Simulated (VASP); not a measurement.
Dy, 1 atom in the cell. It takes space group Im-3m (No. 229, cubic). Conventional cell: a = 4.001 Å, b = 4.001 Å, c = 4.001 Å, α = 90.00°, β = 90.00°, γ = 90.00°. Within 4.6 Å of Dy (site symmetry m-3m) lie 14 Dy at 3.46 to 4.00 Å. This isn't the form of Dy at room conditions, which is hcp.

- Program: VASP 6.6.1
- Task: single point
- Functional: LDA
- Potentials or basis: VASP PAW PBE potentials, release 64 (Dy)
- Cutoff: 600 eV
- k mesh: 6 × 6 × 6
- Occupations: methfessel-paxton, width 0.15 eV
- Spin: collinear spin, ferromagnetic start
- Starting moments: [3.5] μB
- Dipole correction: no
- Further INCAR settings: ALGO = Normal; EDIFF = 1e-06; NBANDS = 20

Potentials or basis: VASP PAW PBE potentials, release 64 (Dy).

The run is started by

```sh
$ cat potpaw_PBE.64/Dy/POTCAR > POTCAR
$ mpirun -np 1 vasp_std > vasp.out
```

Hardware: 1 thread of Intel Xeon 8481C, on a shared host.

**Question.** How long does it take, and how much memory?

**Answer.** It took 46 s on 1 thread of Intel Xeon 8481C (shared host), peak memory 0.17 GiB. Counts: scf iterations 23, k points 16.
